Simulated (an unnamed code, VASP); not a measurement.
MnS: VASP beside the unnamed code

```xyz
2
Lattice="0.0000 2.6589 2.6589 2.6589 0.0000 2.6589 2.6589 2.6589 0.0000" Properties=species:S:1:pos:R:3 pbc="T T T"
Mn    0.0000    0.0000    0.0000
S     2.6589    2.6589    2.6589
```

Alike in both runs: task single point; functional PBE; k mesh 6 × 6 × 6; occupations gaussian, width 0.0155 eV; no spin polarisation.

|  | VASP | unnamed code |
| --- | --- | --- |
| version | VASP 6.6.1 | unnamed code |
| potentials or method | VASP PAW PBE potentials, release 64 (Mn_pv, S), cutoff 500 eV | PAW plane waves |
| valence electrons in the cell | 19 | 21 |

```csv
,VASP,unnamed code,unnamed code less VASP
pressure (GPa),-24.2,-24.3,-0.14
```

VASP's potentials hold 19 valence electrons a cell and the unnamed code's 21, so a difference there can come from the potentials and not from the codes.
